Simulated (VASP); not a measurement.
# SnO2 (Pa-3) in VASP: notebook

SnO2 is run at these levels: LDA, r2SCAN, PBE+D3(BJ), PBEsol+D3(BJ); tasks: single point, relaxation of cell and atoms.

Program: VASP 6.6.1. These are calculated values, not measurements. Logs are shortened: lines on timing, memory, paths and dates and some standing lists are left out, and cuts for length are marked.

## Step 1: The cell of the first run

Symmetry: Pa-3, No. 205, cubic system. The conventional cell has a = 5.175 Å, b = 5.175 Å, c = 5.175 Å, α = 90.00°, β = 90.00°, γ = 90.00°. Sn (site symmetry -3) has 6 O at 2.11 Å within 2.8 Å. Within 2.9 Å of O (site symmetry 3) lie 3 Sn at 2.11 Å and 7 O at 2.75 to 2.89 Å.

## Step 2: Single point, LDA

INCAR reads:

```
ALGO     = Normal         # electronic algorithm
EDIFF    = 1E-6           # SCF threshold, eV
ENCUT    = 520            # plane-wave cutoff, eV
GGA      = CA             # functional
ISIF     = 2              # what is computed and relaxed
ISMEAR   = 0              # smearing method
LASPH    = T              # aspherical terms in the spheres
LCHARG   = T              # write CHGCAR
LELF     = T              # ELF
LREAL    = F              # projectors in reciprocal space
LVHAR    = T            
LWAVE    = F              # write WAVECAR
NBANDS   = 64             # bands
NELM     = 80             # most SCF steps
PREC     = Accurate       # precision mode
SIGMA    = 0.01           # smearing width, eV
```

KPOINTS reads:

```
k-points
0
Gamma
  6 6 6
```

POSCAR reads:

```
SnO2
1.0
    5.1752560000      0.0000000000      0.0000000000
    0.0000000000      5.1752560000      0.0000000000
    0.0000000000      0.0000000000      5.1752560000
Sn O
4 8
Direct
    0.0000000000      0.0000000000      0.0000000000
    0.5000000000      0.0000000000      0.5000000000
    0.5000000000      0.5000000000      0.0000000000
    0.0000000000      0.5000000000      0.5000000000
    0.6610980000      0.8389020000      0.1610980000
    0.8389020000      0.1610980000      0.6610980000
    0.1610980000      0.6610980000      0.8389020000
    0.3389020000      0.3389020000      0.3389020000
    0.6610980000      0.6610980000      0.6610980000
    0.8389020000      0.3389020000      0.1610980000
    0.1610980000      0.8389020000      0.3389020000
    0.3389020000      0.1610980000      0.8389020000
```

Potentials or basis: VASP PAW LDA potentials, release 64 (Sn_d, O).

Started as:

```sh
$ cat potpaw_LDA.64/Sn_d/POTCAR potpaw_LDA.64/O/POTCAR > POTCAR
$ mpirun -np 1 vasp_std > vasp.out
```

OUTCAR:

```text
EDIFF = 1E-6
   ENCUT = 520
   GGA = CA
   ISIF = 2
   ISMEAR = 0
   LASPH = T
   LREAL = F
   NELM = 80
   PREC = Accurate

 ion  position               nearest neighbor table
   1  0.000  0.000  0.000-   5 2.11   6 2.11   7 2.11  10 2.11  11 2.11  12 2.11   2 3.66   3 3.66
                             4 3.66   2 3.66   4 3.66   3 3.66   4 3.66   4 3.66   2 3.66   3 3.66
   2  0.500  0.000  0.500-   5 2.11   6 2.11   8 2.11   9 2.11  11 2.11  12 2.11   1 3.66   3 3.66
                             4 3.66   1 3.66   3 3.66   3 3.66   4 3.66   3 3.66   1 3.66   4 3.66
   3  0.500  0.500  0.000-   5 2.11   7 2.11   8 2.11   9 2.11  10 2.11  12 2.11   1 3.66   2 3.66
                             4 3.66   2 3.66   4 3.66   1 3.66   2 3.66   2 3.66   1 3.66   4 3.66
   4  0.000  0.500  0.500-   6 2.11   7 2.11   8 2.11   9 2.11  10 2.11  11 2.11   1 3.66   2 3.66
                             3 3.66   1 3.66   3 3.66   1 3.66   2 3.66   1 3.66   2 3.66   3 3.66
   5  0.661  0.839  0.161-   1 2.11   2 2.11   3 2.11
   6  0.839  0.161  0.661-   1 2.11   2 2.11   4 2.11
   7  0.161  0.661  0.839-   1 2.11   3 2.11   4 2.11
   8  0.339  0.339  0.339-   2 2.11   3 2.11   4 2.11
   9  0.661  0.661  0.661-   2 2.11   3 2.11   4 2.11
  10  0.839  0.339  0.161-   1 2.11   3 2.11   4 2.11
  11  0.161  0.839  0.339-   1 2.11   2 2.11   4 2.11
  12  0.339  0.161  0.839-   1 2.11   2 2.11   3 2.11

  LATTYP: Found a simple cubic cell.
 ALAT       =     5.1752560000

  Lattice vectors:

 A1 = (   5.1752560000,   0.0000000000,   0.0000000000)
 A2 = (   0.0000000000,   5.1752560000,   0.0000000000)
 A3 = (   0.0000000000,   0.0000000000,   5.1752560000)

Analysis of symmetry for initial positions (statically):
=====================================================================
 Subroutine PRICEL returns:
 Original cell was already a primitive cell.

 Routine SETGRP: Setting up the symmetry group for a
 simple cubic supercell.

 Subroutine GETGRP returns: Found 24 space group operations
 (whereof  6 operations were pure point group operations)
 out of a pool of 48 trial point group operations.

The static configuration has the point symmetry S_6 .
 The point group associated with its full space group is T_h .

Analysis of symmetry for dynamics (positions and initial velocities):
=====================================================================
 Subroutine PRICEL returns:
 Original cell was already a primitive cell.

 Routine SETGRP: Setting up the symmetry group for a
 simple cubic supercell.

 Subroutine GETGRP returns: Found 24 space group operations
 (whereof  6 operations were pure point group operations)
 out of a pool of 48 trial point group operations.

The dynamic configuration has the point symmetry S_6 .
 The point group associated with its full space group is T_h .

 Subroutine INISYM returns: Found 24 space group operations
 (whereof  6 operations are pure point group operations),
 and found     1 'primitive' translations

----------------------------------------------------------------------------------------

                                     Primitive cell

  volume of cell :     138.6103

  direct lattice vectors                    reciprocal lattice vectors
     5.175256000  0.000000000  0.000000000     0.193227156  0.000000000  0.000000000
     0.000000000  5.175256000  0.000000000     0.000000000  0.193227156  0.000000000
     0.000000000  0.000000000  5.175256000     0.000000000  0.000000000  0.193227156

  length of vectors
     5.175256000  5.175256000  5.175256000     0.193227156  0.193227156  0.193227156

  position of ions in fractional coordinates (direct lattice)
     0.000000000  0.000000000  0.000000000
     0.500000000  0.000000000  0.500000000
     0.500000000  0.500000000  0.000000000
     0.000000000  0.500000000  0.500000000
     0.661098000  0.838902000  0.161098000
     0.838902000  0.161098000  0.661098000
     0.161098000  0.661098000  0.838902000
     0.338902000  0.338902000  0.338902000
     0.661098000  0.661098000  0.661098000
     0.838902000  0.338902000  0.161098000
     0.161098000  0.838902000  0.338902000
     0.338902000  0.161098000  0.838902000

  ion indices of the primitive-cell ions
   primitive index   ion index
                 1           1
                 2           2
                 3           3
                 4           4
                 5           5
                 6           6
                 7           7
                 8           8
                 9           9
                10          10
                11          11
                12          12

----------------------------------------------------------------------------------------

 KPOINTS: k-points

Automatic generation of k-mesh.
 Grid dimensions read from file:
 generate k-points for:    6    6    6

 Generating k-lattice:

  Cartesian coordinates                     Fractional coordinates (reciprocal lattice)
     0.032204526  0.000000000  0.000000000     0.166666667  0.000000000  0.000000000
     0.000000000  0.032204526  0.000000000     0.000000000  0.166666667  0.000000000
     0.000000000  0.000000000  0.032204526     0.000000000  0.000000000  0.166666667

  Length of vectors
     0.032204526  0.032204526  0.032204526

  Shift w.r.t. Gamma in fractional coordinates (k-lattice)
     0.000000000  0.000000000  0.000000000

 Subroutine IBZKPT returns following result:
 ===========================================

 Found     24 irreducible k-points:

 Following reciprocal coordinates:
            Coordinates               Weight
  0.000000  0.000000  0.000000      1.000000
  0.166667  0.000000  0.000000      6.000000
  0.333333  0.000000  0.000000      6.000000
  0.500000  0.000000  0.000000      3.000000
  0.166667  0.166667  0.000000     12.000000
  0.333333  0.166667  0.000000     12.000000
[... 16 lines left out ...]
  0.500000  0.500000  0.333333      6.000000
  0.500000  0.500000  0.500000      1.000000
   k-points           NKPTS =     24   k-points in BZ     NKDIM =     24   number of bands    NBANDS=     64
   number of dos      NEDOS =    301   number of ions     NIONS =     12
   total plane-waves  NPLWV =  64000
   dimension x,y,z NGX =    40 NGY =   40 NGZ =   40
   dimension x,y,z NGXF=    80 NGYF=   80 NGZF=   80
   ions per type =               4   8
   NGX,Y,Z   is equivalent  to a cutoff of  12.85, 12.85, 12.85 a.u.
   NGXF,Y,Z  is equivalent  to a cutoff of  25.70, 25.70, 25.70 a.u.
 SYSTEM =  unknown system
   PREC   = accura    normal or accurate (medium, high low for compatibility)
   ISTART =      0    job   : 0-new  1-cont  2-samecut
   ICHARG =      2    charge: 1-file 2-atom 10-const
   ISPIN  =      1    spin polarized calculation?
   LNONCOLLINEAR =      F non collinear calculations
   LSORBIT =      F    spin-orbit coupling
   LASPH  =      T    aspherical Exc in radial PAW
   ENCUT  =  520.0 eV  38.22 Ry    6.18 a.u.   9.62  9.62  9.62*2*pi/ulx,y,z
   NELM   =     80;   NELMIN=  2; NELMDL= -5     # of ELM steps
   EDIFF  = 0.1E-05   stopping-criterion for ELM
   LREAL  =      F    real-space projection
   EDIFFG = 0.1E-04   stopping-criterion for IOM
   NSW    =      0    number of steps for IOM
   IBRION =     -1    ionic relax: 0-MD 1-quasi-New 2-CG
   NFREE  =      0    steps in history (QN), initial steepest desc. (CG)
   ISIF   =      2    stress and relaxation
   ISYM   =      2    0-nonsym 1-usesym 2-fastsym
   POTIM  = 0.5000    time-step for ionic-motion
   TEBEG  =    0.0;   TEEND  =   0.0 temperature during run
   PSTRESS=    0.0 pullay stress
   NELECT =     104.0000    total number of electrons
   NUPDOWN=      -1.0000    fix difference up-down
   EMIN   =  10.00;   EMAX   =-10.00  energy-range for DOS
   EFERMI =   0.00;   METHOD = LEGACY
   ISMEAR =     0;   SIGMA  =   0.01  broadening in eV -4-tet -1-fermi 0-gaus
   EFERMI_NEDOS =   21; number of points for ismear=-14 and -15
   IALGO  =     38    algorithm
   IMIX   =      4    mixing-type and parameters
     AMIX     =   0.40;   BMIX     =  1.00
     AMIX_MAG =   1.60;   BMIX_MAG =  1.00
  volume/ion in A,a.u.               =      11.55        77.95
  Fermi-wavevector in a.u.,A,eV,Ry     =   1.487604  2.811165 30.109240  2.212967
  Thomas-Fermi vector in A             =   2.600744
   LORBIT       =      0    0 simple, 1 ext, 2 COOP (PROOUT), +10 PAW based schemes
   GGA     = CA    functional components
   LHFCALC =     F    Hartree Fock is set to
   AEXX    =    0.0000 exact exchange contribution
   IVDW    =     0    specifies the selected vdW correction
   LEPSILON=     F    determine dielectric tensor
   LRPA    =     F    only Hartree local field effects (RPA)
 non-spin polarized calculation
 Gauss-broadening in eV      SIGMA  =   0.01
  energy-cutoff  :      520.00
  volume of cell :      138.61
 maximum number of plane-waves:      3771
 NGX is ok and might be reduce to    40

 number of electron     103.9999975 magnetization

 Free energy of the ion-electron system (eV)
  ---------------------------------------------------
  ext. energy  EPLUGINS =         0.00000000
  ---------------------------------------------------
  free energy    TOTEN  =       -83.43280644 eV

  energy without entropy =      -83.43280644  energy(sigma->0) =      -83.43280644

 E-fermi :   6.3787     XC(G=0): -12.1342

 val. band max:        6.2598646011   @ k =  -0.1667   0.3333   0.0000
 cond. band min:       6.7559140410   @ k =   0.0000   0.0000   0.0000
 fundamental gap:      0.4960494399
 Fermi energy:         6.3787140658

 k-point     1 :       0.0000    0.0000    0.0000
  band No.  band energies     occupation
      1     -14.4127      2.00000
      2     -14.4127      2.00000
      3     -14.4127      2.00000
      4     -13.7547      2.00000
      5     -13.7547      2.00000
      6     -13.7547      2.00000
[... 56 lines left out ...]
     63      14.7634      0.00000
     64      17.3340      0.00000

 k-point     2 :       0.1667    0.0000    0.0000
  band No.  band energies     occupation
      1     -14.3835      2.00000
      2     -14.3820      2.00000
      3     -14.3752      2.00000
      4     -13.7872      2.00000
      5     -13.7744      2.00000
      6     -13.7585      2.00000
[... 56 lines left out ...]
     63      14.8001      0.00000
     64      16.9463      0.00000

 k-point     3 :       0.3333    0.0000    0.0000
  band No.  band energies     occupation
      1     -14.3085      2.00000
      2     -14.3054      2.00000
      3     -14.2668      2.00000
      4     -13.9135      2.00000
      5     -13.8718      2.00000
      6     -13.8581      2.00000
[... 1396 lines left out ...]
     63      16.8165      0.00000
     64      16.8166      0.00000

 k-point    24 :       0.5000    0.5000    0.5000
  band No.  band energies     occupation
      1     -14.2886      2.00000
      2     -14.2886      2.00000
      3     -14.2886      2.00000
      4     -14.2886      2.00000
      5     -13.7233      2.00000
      6     -13.7233      2.00000
[... 56 lines left out ...]
     63      16.9710      0.00000
     64      16.9711      0.00000

------------------------ aborting loop because EDIFF is reached ----------------------------------------

  FORCE on cell =-STRESS in cart. coord.  units (eV):
  Direction    XX          YY          ZZ          XY          YZ          ZX
  --------------------------------------------------------------------------------------
  -------------------------------------------------------------------------------------
  Total      -10.0913761    -10.0913761    -10.0913761     -0.0000000     -0.0000000     -0.0000000
  in kB     -116.6448212   -116.6448212   -116.6448212     -0.0000000     -0.0000000     -0.0000000
  external PRESSURE =    -116.6448212 kB  Pullay stress =       0.0000000 kB

 VOLUME and BASIS-vectors are now :
 -----------------------------------------------------------------------------
  energy-cutoff  :      520.00
  volume of cell :      138.61
      direct lattice vectors                 reciprocal lattice vectors
     5.175256000  0.000000000  0.000000000     0.193227156  0.000000000  0.000000000
     0.000000000  5.175256000  0.000000000     0.000000000  0.193227156  0.000000000
     0.000000000  0.000000000  5.175256000     0.000000000  0.000000000  0.193227156

 POSITION                                       TOTAL-FORCE (eV/Angst)
 -----------------------------------------------------------------------------------
      0.00000      0.00000      0.00000         0.000000     -0.000000      0.000000
      2.58763      0.00000      2.58763         0.000000     -0.000000      0.000000
      2.58763      2.58763      0.00000         0.000000     -0.000000      0.000000
      0.00000      2.58763      2.58763         0.000000     -0.000000      0.000000
      3.42135      4.34153      0.83372         0.022972     -0.022972      0.022972
      4.34153      0.83372      3.42135        -0.022972      0.022972      0.022972
      0.83372      3.42135      4.34153         0.022972      0.022972     -0.022972
      1.75390      1.75390      1.75390        -0.022972     -0.022972     -0.022972
      3.42135      3.42135      3.42135         0.022972      0.022972      0.022972
      4.34153      1.75390      0.83372        -0.022972     -0.022972      0.022972
      0.83372      4.34153      1.75390         0.022972     -0.022972     -0.022972
      1.75390      0.83372      4.34153        -0.022972      0.022972     -0.022972
 -----------------------------------------------------------------------------------
    total drift:                                0.000000      0.000000     -0.000000

  FREE ENERGIE OF THE ION-ELECTRON SYSTEM (eV)
  ---------------------------------------------------
  free  energy   TOTEN  =       -83.4328064401 eV

  energy  without entropy=      -83.4328064401  energy(sigma->0) =      -83.43280644
```

It took 4 min on 1 thread of Intel Xeon Platinum 8559C (Emerald Rapids), shared host; peak memory 0.28 GiB.

What came out:

```
Free energy            : -83.4328 eV
Pressure               : -11.7 GPa
Largest force          : 0.040 eV/Å
Band gap on the k mesh : 0.50 eV (least direct gap 0.56 eV)
```

Forces in eV/Å, atoms in the order of the input:
```
Sn   0.000  0.000  0.000
Sn   0.000  0.000  0.000
Sn   0.000  0.000  0.000
Sn   0.000  0.000  0.000
O    0.023 -0.023  0.023
O   -0.023  0.023  0.023
O    0.023  0.023 -0.023
O   -0.023 -0.023 -0.023
O    0.023  0.023  0.023
O   -0.023 -0.023  0.023
O    0.023 -0.023 -0.023
O   -0.023  0.023 -0.023
```

Caveat: the cell stands under tension; semilocal functionals underestimate gaps, and a narrow one can read as zero; spin-orbit coupling is left out, which moves the levels of the heavy elements.

(Part 1 of 3 ends here.)
